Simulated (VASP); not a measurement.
Wanted: the native input for a VASP 6.6.1 run.

```
Task                   : single point
Functional             : PBEsol
Potentials or basis    : VASP PAW PBE potentials, release 64 (Ga_d, As)
Cutoff                 : 500 eV
k mesh                 : 6 × 6 × 6
Occupations            : gaussian, width 0.01 eV
Spin                   : no spin polarisation
Dipole correction      : no
Further INCAR settings : ALGO = Normal; EDIFF = 1e-06; NBANDS = 16
```

The structure of GaAs lies in POSCAR:

```
GaAs
1.0
   -0.0224346041      2.8124404314      2.8124404314
    2.8124404314     -0.0224346041      2.8124404314
    2.8124404314      2.8124404314     -0.0224346041
Ga As
1 1
Direct
   -0.0005761526     -0.0005761526     -0.0005761526
    0.2505761526      0.2505761526      0.2505761526
```

The input as run:

INCAR

```
  PREC = Accurate
  ENCUT = 500
  EDIFF = 1E-6
  ISMEAR = 0
  SIGMA = 0.01
  LREAL = False
  LASPH = True
  NELM = 120
  ALGO = Normal
  ISIF = 2
  LWAVE = False
  LCHARG = False
  GGA = PS
  NBANDS = 16
  GGA_COMPAT = False
```

KPOINTS

```
regular mesh
0
Gamma
  6 6 6
```

Potentials or basis: VASP PAW PBE potentials, release 64 (Ga_d, As).

Launch:

```bash
$ cat potpaw_PBE.64/Ga_d/POTCAR potpaw_PBE.64/As/POTCAR > POTCAR
$ mpirun -np 1 vasp_std > vasp.out
```

Results of the run:

```
Pressure               : 0.6 GPa
Band gap on the k mesh : 0.41 eV
```

Caveat: the PAW data sets were made with another functional, which shifts forces and pressure a little.

It took 12 s on 1 thread of AMD EPYC 9R45 96-Core Processor (Zen 5), with other jobs on the host, peak memory 0.15 GiB.
